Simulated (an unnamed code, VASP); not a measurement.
**One calculation of V, two programs**

```
V
1.0
    -1.46365    1.46365    1.46365
     1.46365   -1.46365    1.46365
     1.46365    1.46365   -1.46365
V
1
Direct
  0.00000 0.00000 0.00000
```

Alike in both runs: task single point; functional LDA; k mesh 15 × 15 × 15; no spin polarisation.

```csv
,VASP,unnamed code
version,VASP 6.6.1,unnamed code
potentials or method,"VASP PAW LDA potentials, release 64 (V_sv), cutoff 520 eV","plane waves (420 eV) with PAW, scalar-relativistic"
occupations,"methfessel-paxton of order 1, width 0.3 eV","cold, width 0.3 eV"
valence electrons in the cell,13,13
```

VASP gave:

```
pressure (GPa) : 0.1
```

Task: What did the unnamed code give for the same quantities?

Result: Pressure (GPa): -0.4.

LDA's correlation is that of Perdew and Zunger in VASP and of Perdew and Wang (1992) in the unnamed code.

Run times:

|  | VASP | unnamed code |
| --- | --- | --- |
| wall time | not given | 0.8 s |
| run on | 1 core | 2 threads |
| processor | Intel Xeon 8259CL | Arm Neoverse V2 |
| launch command | `mpirun -np 1 vasp_std > vasp.out` | `dft run input.yaml --threads 2 --pin off --max-ram 5120MiB --backend cpu --events-out ev --progress --plain --runs-dir out` |

Each run was timed once on a shared host, so it is rough. A time includes anything else that the run computed. The unnamed code was a development build. These times show the scale of the cost.
